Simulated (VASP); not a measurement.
# Nb3MoS8: single point with PBE

Crystal: Nb3MoS8.

```xyz
12
Lattice="3.3085 0.0000 0.0102 -1.6542 2.8652 -0.0014 0.0899 0.0358 29.5421" Properties=species:S:1:pos:R:3 pbc="T T T"
Nb    1.7202    0.8766   22.1392
Nb    1.7662    1.0223    7.3931
Nb   -0.1170    1.8650   -0.0048
Mo    0.0741    2.0203   14.8029
S     0.0614   -0.0806   23.7073
S     0.1071    0.0654    8.9632
S     0.0708   -0.0760   20.5563
S     0.1172    0.0694    5.8121
S    -0.1225   -0.0475    1.5690
S     0.0694    0.1084   16.3239
S    -0.0224   -0.0078   27.9596
S     0.0787    0.1120   13.2773
```

```json
{
  "Program": "VASP 6.6.1",
  "Task": "single point",
  "Functional": "PBE",
  "Potentials or basis": "VASP PAW PBE potentials, release 64 (Nb_sv, Mo_sv, S)",
  "Cutoff": "500 eV",
  "k mesh": "6 × 6 × 1",
  "Occupations": "gaussian, width 0.2 eV",
  "Spin": "no spin polarisation",
  "Dipole correction": "no",
  "Further INCAR settings": "ALGO = Normal; EDIFF = 1e-06; NBANDS = 62"
}
```

```
Pressure               : -0.3 GPa
Largest force          : 0.037 eV/Å
Band gap on the k mesh : zero (an odd number of electrons rules out a gap without spin polarisation)
```

Forces on the atoms (eV/Å):
```
Nb   0.002  0.002 -0.007
Nb   0.002  0.001  0.001
Nb  -0.004 -0.005  0.009
Mo  -0.001  0.001  0.005
S   -0.002  0.001 -0.028
S    0.000 -0.001 -0.032
S    0.000 -0.003  0.036
S   -0.002  0.000  0.031
S    0.003  0.002 -0.037
S    0.000 -0.001 -0.010
S    0.001  0.003  0.028
S    0.001  0.001  0.003
```

Levels at points of the mesh, in eV from the Fermi level:
```tsv
k point	band 46	band 47	band 48	band 49	band 50	band 51	band 52	band 53
(0.00, 0.00, 0.00)	-1.18	-1.18	-1.17	-0.07	0.70	0.85	1.00	2.04
(0.50, 0.00, 0.00)	-0.98	-0.98	-0.97	-0.97	-0.15	-0.12	-0.09	1.39
(0.00, 0.50, 0.00)	-0.98	-0.98	-0.97	-0.97	-0.16	-0.12	-0.09	1.39
(0.50, 0.50, 0.00)	-0.98	-0.98	-0.97	-0.97	-0.16	-0.12	-0.09	1.39
```

It took 11 min on 1 thread of Intel(R) Xeon(R) Platinum 8488C (Sapphire Rapids), on a shared host, peak memory 0.48 GiB.

Caveat: the k points lie up to 0.37 Å⁻¹ apart, too coarse for converged energies and pressures of a metal.
